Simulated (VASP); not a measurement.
A run of VASP 6.6.1 is set up as follows.

The input POSCAR:

```
Ti
1.0
    0.0000000000      2.0512741463      2.0512741463
    2.0512741463      0.0000000000      2.0512741463
    2.0512741463      2.0512741463      0.0000000000
Ti
1
Direct
    0.0000000000      0.0000000000      0.0000000000
```

File INCAR.step1:

```
SYSTEM = Ti
  ALGO = Normal
  EDIFF = 1E-5
  ENCUT = 550
  GGA = PE
  GGA_COMPAT = .False.
  ISMEAR = -1
  LASPH = .True.
  LCHARG = .False.
  LREAL = .False.
  LWAVE = .True.
  NBANDS = 12
  NELM = 120
  PREC = Accurate
  SIGMA = 0.05
```

Contents of INCAR.step2:

```
SYSTEM = Ti
  ALGO = Normal
  EDIFF = 1E-6
  ENCUT = 550
  GGA_COMPAT = .False.
  ISIF = 2
  ISMEAR = -1
  ISTART = 1
  IVDW = 13
  LASPH = .True.
  LCHARG = .True.
  LELF = .True.
  LMIXTAU = .True.
  LREAL = .False.
  LVHAR = .True.
  LWAVE = .False.
  METAGGA = R2SCAN
  NBANDS = 12
  NELM = 120
  PREC = Accurate
  SIGMA = 0.05
  VDW_A1 = 0.51559235
  VDW_A2 = 5.77342911
  VDW_S6 = 1.0
  VDW_S8 = 0.6018749
```

Contents of KPOINTS:

```
k-points
0
Gamma
  15 15 15
  0 0 0
```

Potentials or basis: VASP PAW PBE potentials, release 64 (Ti_sv).

Launch:

```sh
$ cat potpaw_PBE.64/Ti_sv/POTCAR > POTCAR
$ cp INCAR.step1 INCAR
$ mpirun -np 1 vasp_std > vasp.out
$ cp INCAR.step2 INCAR
$ mpirun -np 1 vasp_std > vasp.out
```

(1) Predict the band gap on the k mesh.

(2) Estimate the dispersion energy per atom.

(3) What does it give for the pressure?

Answers

(1) zero (bands 6 and 7 overlap by 1.30 eV).

(2) -0.068 eV.

(3) 0.5 GPa.

Caveat: the PAW data sets were made with another functional, which shifts forces and pressure a little.

Cost: the r2SCAN+D4 single point behind this took 2.5 min on one MPI rank of Intel Xeon 8259CL. The host was shared with other jobs, which can slow a run.
